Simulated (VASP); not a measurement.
Nb3GaSe2:

```xyz
6
Lattice="3.4565 0.0000 0.0000 0.0000 3.4565 0.0000 0.0000 0.0000 12.8621" Properties=species:S:1:pos:R:3 pbc="T T T"
Nb    0.0000    0.0000    8.5503
Nb    0.0000    0.0000    4.3118
Nb    1.7282    1.7282    6.4311
Ga    0.0000    0.0000    0.0000
Se    1.7282    1.7282   11.1662
Se    1.7282    1.7282    1.6960
```

The cell was generated, and may not be a known phase.

* Program: VASP 6.6.1
* Task: relaxation of cell and atoms
* Functional: PBE
* Potentials or basis: VASP PAW PBE potentials, release 64 (Nb_sv, Ga_d, Se)
* Cutoff: 600 eV
* k mesh: 6 × 6 × 2
* Occupations: gaussian, width 0.1 eV
* Spin: no spin polarisation

At the start: pressure -17.1 GPa; volume 25.61 Å³/atom.

Q: Where does the relaxation end?

A: Over 23 steps the energy falls by 1177.4 meV/atom and the volume is 19.46 Å³/atom (-24.0 %); space group P4/mmm (No. 123, to 0.1 Å) before and after.

Step by step:
| step | energy change (eV) | largest force (eV/Å) | pressure (GPa) | volume (Å³) |
| --- | --- | --- | --- | --- |
| 1 | 0.0000 | 1.4832 | -17.15 | 153.66 |
| 2 | -2.3774 | 3.3152 | 19.49 | 100.32 |
| 3 | -2.9849 | 2.7126 | 2.00 | 113.41 |
| 4 | -4.0502 | 2.6481 | 3.03 | 110.15 |
| 5 | -5.9286 | 1.4318 | 19.46 | 98.32 |
| 6 | -6.3103 | 1.1955 | 14.22 | 101.70 |
| 7 | -6.2701 | 1.7770 | 8.16 | 108.38 |
| 8 | -6.4297 | 0.9856 | 10.65 | 104.86 |
| 9 | -6.6726 | 0.7118 | 5.55 | 107.70 |
| 10 | -6.7985 | 0.5070 | 0.39 | 111.25 |
| 11 | -6.8043 | 0.6424 | -0.85 | 112.21 |
| 12 | -6.8306 | 0.6188 | -0.63 | 112.03 |
| 13 | -6.8850 | 0.5352 | 0.19 | 111.45 |
| 14 | -6.9227 | 0.3367 | 2.30 | 110.18 |
| 15 | -6.9537 | 0.4319 | 0.38 | 112.14 |
| 16 | -6.9588 | 0.5026 | -0.64 | 113.28 |
| 17 | -6.9849 | 0.4465 | -0.51 | 113.62 |
| 18 | -7.0387 | 0.2764 | 0.10 | 114.62 |
| 19 | -7.0270 | 0.4940 | 2.03 | 116.61 |
| 20 | -7.0550 | 0.1658 | 0.85 | 115.46 |
| 21 | -7.0601 | 0.0536 | -1.11 | 118.07 |
| 22 | -7.0625 | 0.0267 | -0.43 | 117.12 |
| 23 | -7.0641 | 0.0304 | 0.17 | 116.76 |

Final structure:
```xyz
6
Lattice="3.3980 0.0000 0.0000 0.0000 3.3980 0.0000 0.0000 0.0000 10.1124" Properties=species:S:1:pos:R:3 pbc="T T T"
Nb    0.0000    3.3980    6.6745
Nb    0.0000    0.0000    3.4379
Nb    1.6990    1.6990    5.0562
Ga    0.0000    0.0000    0.0000
Se    1.6990    1.6990    7.8815
Se    1.6990    1.6990    2.2309
```

Caveat: the volume moved by over 15 % at a fixed basis, so the end points are rough.

The PBE cell relaxation behind this (6 atoms in its input) needed 29 min on one MPI rank of Intel Xeon 6975P-C (Granite Rapids). Launch command: `mpirun -np 1 vasp_std > vasp.out`. The host was shared, so the time is rough.
